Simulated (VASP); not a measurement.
Here is a VASP 6.6.1 calculation.

The input POSCAR:

```
BaO
1.0
    0.0000000000      2.7720143000      2.7720143000
    2.7720143000      0.0000000000      2.7720143000
    2.7720143000      2.7720143000      0.0000000000
Ba O
1 1
Direct
    0.0000000000      0.0000000000      0.0000000000
    0.5000000000      0.5000000000      0.5000000000
```

Contents of INCAR.step1:

```
PREC = Accurate
ENCUT = 520
EDIFF = 1E-5
ISMEAR = -1
SIGMA = 0.02
LREAL = False
LASPH = True
NELM = 120
ALGO = Normal
ISIF = 2
LWAVE = True
GGA = PE
NBANDS = 15
GGA_COMPAT = False
KPAR = 4
```

File INCAR.step2:

```
PREC = Accurate
ENCUT = 520
EDIFF = 1E-6
ISMEAR = -1
SIGMA = 0.02
LREAL = False
LASPH = True
NELM = 120
ALGO = Normal
ISIF = 2
LWAVE = False
LCHARG = True
GGA = PE
LHFCALC = True
HFSCREEN = 0.2079
PRECFOCK = Normal
LVHAR = True
ISTART = 1
NBANDS = 15
GGA_COMPAT = False
KPAR = 4
```

KPOINTS

```
Automatic mesh
0
Gamma
  8 8 8
```

Potentials or basis: VASP PAW PBE potentials, release 64 (Ba_sv, O).

The run is started by

```console
$ cat potpaw_PBE.64/Ba_sv/POTCAR potpaw_PBE.64/O/POTCAR > POTCAR
$ cp INCAR.step1 INCAR
$ mpirun -np 4 vasp_std > vasp.out
$ cp INCAR.step2 INCAR
$ mpirun -np 4 vasp_std > vasp.out
```

Problem. What does it give for the band gap on the k mesh?

Solution. 3.26 eV.

Problem. Predict the pressure.

Solution. 1.1 GPa.

Caveat: the PAW data sets were made with another functional, which shifts forces and pressure a little; spin-orbit coupling is left out, which moves the levels of the heavy elements. A k mesh can miss the band edges.

Cost: the HSE06 single point behind this (2 atoms in its input) took 67 min on 4 MPI ranks of virtual AMD Turin. The host was shared, so the time is rough.
